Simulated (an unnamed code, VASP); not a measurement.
## One calculation of C3O, two programs

```
C O
1.0
     0.00000    2.40459    2.40459
     2.40459    0.00000    2.40459
     2.40459    2.40459    0.00000
C O
3 1
Direct
  0.75000 0.75000 0.75000
  0.50000 0.50000 0.50000
  0.25000 0.25000 0.25000
  0.00000 0.00000 0.00000
```

Change from the starting cell: species swapped into the DyMg3 type (Fm-3m, No. 225).

Alike in both runs: functional PBE; dispersion D3(BJ); k mesh 6 × 6 × 6; occupations gaussian, width 0.1 eV; collinear spin.

The unnamed code relaxed the structure, and its values are those at the end. VASP's run is a single point on that final structure, the one shown.

```csv
,VASP,unnamed code
version,VASP 6.6.1,unnamed code
potentials or method,"VASP PAW PBE potentials, release 64 (C, O)","scalar-relativistic, plane waves, PAW"
plane-wave cutoff (eV),520,420
valence electrons in the cell,18,18
```

```tsv
	VASP	unnamed code	unnamed code less VASP
gap on the k mesh at the Fermi level (eV)	none	none	-
pressure (GPa)	0.0	0.0	+0.01
net moment per atom (μB)	0.00	0.00	0.000
```

A gap of «none» marks a metal or a gap that the smearing closes. The unnamed code's warnings: dispersion switch in reach, relaxed geometry near dispersion switch, seeded moment not kept.

The k mesh is coarse, so the values compare programs but aren't converged.

Cost of the runs:

- unnamed code: 29 s of wall time on 1 thread of an Arm Neoverse V2, started by `dft run input.yaml --threads 1 --pin off --max-ram 2560MiB --backend cpu --events-out ev --progress --plain --runs-dir out`.

Each run was timed once on a shared host, so it is rough. The unnamed code's time covers its whole relaxation, of 14 steps. The unnamed code was a development build.
